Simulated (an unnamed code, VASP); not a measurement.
## Two plane-wave programs on HfS2

Contents of INCAR:

```
SYSTEM = HfS2
  ALGO = Normal
  DIPOL = 0.5 0.5 0.500
  EDIFF = 1E-6
  ENCUT = 400
  GGA = PE
  GGA_COMPAT = .FALSE.
  IDIPOL = 3
  ISIF = 2
  ISMEAR = 0
  IVDW = 12
  LASPH = .TRUE.
  LCHARG = .FALSE.
  LDIPOL = .TRUE.
  LREAL = .FALSE.
  LWAVE = .FALSE.
  NBANDS = 18
  NELM = 120
  NELMDL = -8
  PREC = Accurate
  SIGMA = 0.02
```

File KPOINTS:

```
k-points
0
G
  9 9 1
  0 0 0
```

POSCAR

```
HfS2
1.0
    3.8360000000      0.0000000000      0.0000000000
   -1.9180000000      3.3220734489      0.0000000000
    0.0000000000      0.0000000000     32.0000000000
Hf S
1 2
Direct
    0.0000000000      0.0000000000      0.5000000000
    0.3333333333      0.6666666667      0.5478437500
    0.6666666667      0.3333333333      0.4521562500
```

Input for the unnamed code:

```yaml
crystal:
  lattice:
    - [3.836, 0.0, 0.0]
    - [-1.918, 3.3220734489, 0.0]
    - [0.0, 0.0, 32.0]
  atoms:
    - { symbol: Hf, position: [0.0, 0.0, 0.5] }
    - { symbol: S, position: [0.3333333333, 0.6666666667, 0.54784375] }
    - { symbol: S, position: [0.6666666667, 0.3333333333, 0.45215625] }
  periodic: [true, true, false]
basis:
  ecutwfc: 420
kpoints:
  mp_grid: { grid: [9, 9, 1] }
hamiltonian:
  xc: pbe
  pseudopotentials: { kind: paw, paw: { folder: soft_1 } }
  dispersion: d3bj
scf:
  occupations: { method: gaussian, width: 0.02 }
output:
  forces: true
  stress: true
  eigenvalues: true
```

Alike in both runs: task single point; functional PBE; dispersion D3(BJ); k mesh 9 × 9 × 1; occupations gaussian, width 0.02 eV; no spin polarisation.

|  | VASP | unnamed code |
| --- | --- | --- |
| version | VASP 6.6.1 | unnamed code |
| potentials or method | VASP PAW PBE potentials, release 64 (Hf_pv, S), cutoff 400 eV | scalar-relativistic, plane waves, PAW |
| valence electrons in the cell | 22 | 38 |

The unnamed code gave:

- gap on the k mesh at the Fermi level (eV): 1.40
- least direct gap on the mesh (eV): 2.06
- rms of the force components (eV/Å): 0.764

Problem. Which values does VASP return?

Solution. gap on the k mesh at the Fermi level (eV): 1.40; least direct gap on the mesh (eV): 2.05; rms of the force components (eV/Å): 0.791.

Atom by atom the forces differ by 0.027 eV/Å (rms over components). VASP's potentials hold 22 valence electrons a cell and the unnamed code's 38, so a difference there can come from the potentials and not from the codes.

Neither program's run includes spin-orbit coupling.

Time and hardware:

- unnamed code: 7.1 s of wall time on 1 thread of an Arm Neoverse V2, started by `dft run input.yaml --threads 1 --pin off --max-ram 3072MiB --backend cpu --events-out ev --progress --plain --runs-dir out`.

Each run was timed once on a shared host, so it is rough. A run may also have computed things that aren't shown. The unnamed code was a development build.
